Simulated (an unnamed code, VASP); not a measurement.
## Two plane-wave programs on CsCl

INCAR

```
PREC     = Accurate       # precision mode
ENCUT    = 500            # plane-wave cutoff, eV
EDIFF    = 1E-6           # SCF threshold, eV
ISMEAR   = 0              # smearing method
SIGMA    = 0.02           # smearing width, eV
LREAL    = False          # projectors in reciprocal space
LASPH    = True           # aspherical terms in the spheres
NELM     = 120            # most SCF steps
ALGO     = Normal         # electronic algorithm
ISIF     = 2              # what is computed and relaxed
LWAVE    = False          # write WAVECAR
LCHARG   = False          # write CHGCAR
GGA      = PE             # functional
NBANDS   = 15             # bands
GGA_COMPAT= False
```

KPOINTS

```
regular mesh
0
Gamma
  6 6 6
```

The input POSCAR:

```
CsCl
1.0
    0.0000000000      3.5100000000      3.5100000000
    3.5100000000      0.0000000000      3.5100000000
    3.5100000000      3.5100000000      0.0000000000
Cs Cl
1 1
Direct
    0.0000000000      0.0000000000      0.0000000000
    0.5213675214      0.5213675214      0.4786324786
```

Input for the unnamed code:

```yaml
crystal:
  lattice:
    - [0.0, 3.51, 3.51]
    - [3.51, 0.0, 3.51]
    - [3.51, 3.51, 0.0]
  atoms:
    - { symbol: Cs, position: [0.0, 0.0, 0.0] }
    - { symbol: Cl, position: [0.5213675214, 0.5213675214, 0.4786324786] }
basis:
  ecutwfc: 420
kpoints:
  mp_grid: { grid: [6, 6, 6] }
hamiltonian:
  xc: pbe
scf:
  occupations: { method: gaussian, width: 0.02 }
output:
  forces: true
  stress: true
  eigenvalues: true
  populations: true
```

Change from the starting cell: one atom moved.

Alike in both runs: task single point; functional PBE; k mesh 6 × 6 × 6; occupations gaussian, width 0.02 eV; no spin polarisation.

|  | VASP | unnamed code |
| --- | --- | --- |
| version | VASP 6.6.1 | unnamed code |
| potentials or method | VASP PAW PBE potentials, release 64 (Cs_sv, Cl), cutoff 500 eV | scalar-relativistic, plane waves, PAW |
| valence electrons in the cell | 16 | 16 |

VASP gave:

| Quantity | Value |
| --- | --- |
| gap on the k mesh at the Fermi level (eV) | 4.89 |
| least direct gap on the mesh (eV) | 4.92 |
| pressure (GPa) | 0.4 |
| traceless stress, the component that is largest in VASP (GPa) | 0.21 |
| rms of the force components (eV/Å) | 0.083 |

Problem. Which values does the unnamed code return?

Solution. gap on the k mesh at the Fermi level (eV): 4.90; least direct gap on the mesh (eV): 4.93; pressure (GPa): 0.4; traceless stress, the component that is largest in VASP (GPa): 0.21; rms of the force components (eV/Å): 0.081.

Atom by atom the forces differ by 0.002 eV/Å (rms over components).

Spin-orbit coupling is off throughout.

Time and hardware:

- unnamed code: 1.9 s of wall time on 1 thread (processor not recorded), started by `dft run input.yaml --threads 1 --pin off --max-ram 1331MiB --backend cpu --events-out ev --progress --plain --runs-dir out`.

Each run was timed once on a shared host, so it is rough. A run may also have computed things that aren't shown. The unnamed code was a development build.
